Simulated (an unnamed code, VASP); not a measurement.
# One calculation of C, two programs

```xyz
10
Lattice="-2.1294 -1.2294 0.0089 1.3950 0.0000 -3.6324 5.6908 -8.6060 1.7896" Properties=species:S:1:pos:R:3 pbc="T T T"
C    -1.2091   -1.5983   -0.3575
C     0.9203   -2.8277   -0.3663
C     3.0497   -4.0571   -0.3752
C     3.0497   -6.5160   -0.3752
C     5.1791   -7.7454   -0.3841
C     3.0743   -8.9749    3.2510
C     0.2105   -1.5983   -0.3637
C     0.2105   -4.0571   -0.3637
C     2.3399   -5.2866   -0.3725
C     4.4693   -6.5160   -0.3814
```

Alike in both runs: task single point; functional PBEsol; k mesh 11 × 7 × 3; occupations gaussian, width 0.05 eV; no spin polarisation.

|  | VASP | unnamed code |
| --- | --- | --- |
| version | VASP 6.6.1 | unnamed code |
| potentials or method | VASP PAW PBE potentials, release 64 (C) | scalar-relativistic, plane waves, PAW |
| plane-wave cutoff (eV) | 520 | 420 |
| valence electrons in the cell | 40 | 40 |

The unnamed code gave:

* gap on the k mesh at the Fermi level (eV): none
* pressure (GPa): -2.9
* traceless stress, the component that is largest in VASP (GPa): 7.08
* rms of the force components (eV/Å): 0.410

**Question.** What did VASP give for the same quantities?

**Answer.** gap on the k mesh at the Fermi level (eV): none; pressure (GPa): -2.3; traceless stress, the component that is largest in VASP (GPa): 7.09; rms of the force components (eV/Å): 0.407.

VASP's potentials were made for PBE, not for PBEsol. Atom by atom the forces differ by 0.015 eV/Å (rms over components). A gap of «none» marks a metal or a gap that the smearing closes.

How long it took:

|  | VASP | unnamed code |
| --- | --- | --- |
| wall time | not given | 14 s |
| run on | 1 core | 2 threads |
| processor | virtual AMD Turin | AMD EPYC 7R43 (Zen 3) |
| launch command | `mpirun -np 1 vasp_std > vasp.out` | `dft run input.yaml --threads 2 --pin off --max-ram 5120MiB --backend cpu --events-out ev --progress --plain --runs-dir out` |

Each run was timed once on a host shared with other jobs, which can slow it. A time includes anything else that the run computed. The unnamed code was a development build.
